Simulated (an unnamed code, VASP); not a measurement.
# Sb in VASP and in the unnamed code

```
CELL_PARAMETERS angstrom
3.08334 0.00000 0.00000
0.00000 3.08334 0.00000
0.00000 0.00000 3.08334
ATOMIC_POSITIONS crystal
Sb 0.00000 0.00000 0.00000
```

Alike in both runs: task single point; functional LDA; k mesh 14 × 14 × 14; occupations gaussian, width 0.1 eV; no spin polarisation.

|  | VASP | unnamed code |
| --- | --- | --- |
| version | VASP 6.6.1 | unnamed code |
| potentials or method | VASP PAW LDA potentials, release 64 (Sb), cutoff 520 eV | scalar-relativistic, plane waves, PAW |
| valence electrons in the cell | 5 | 15 |

```csv
,VASP,unnamed code,unnamed code less VASP
gap on the k mesh at the Fermi level (eV),none,none,-
pressure (GPa),-2.2,-2.4,-0.15
```

LDA's correlation is that of Perdew and Zunger in VASP and of Perdew and Wang (1992) in the unnamed code. A gap of «none» marks a metal or a gap that the smearing closes. VASP's potentials hold 5 valence electrons a cell and the unnamed code's 15, so a difference there can come from the potentials and not from the codes.

Neither program's run includes spin-orbit coupling.

Run times:

- unnamed code: 0.77 s of wall time on 4 threads of an Arm Neoverse V2, started by `dft run input.yaml --threads 4 --pin off --max-ram 10240MiB --backend cpu --events-out ev --progress --plain --runs-dir out`.

Each time is that of a single run on a host shared with other jobs, which can slow it. A time includes anything else that the run computed. The unnamed code was a development build.
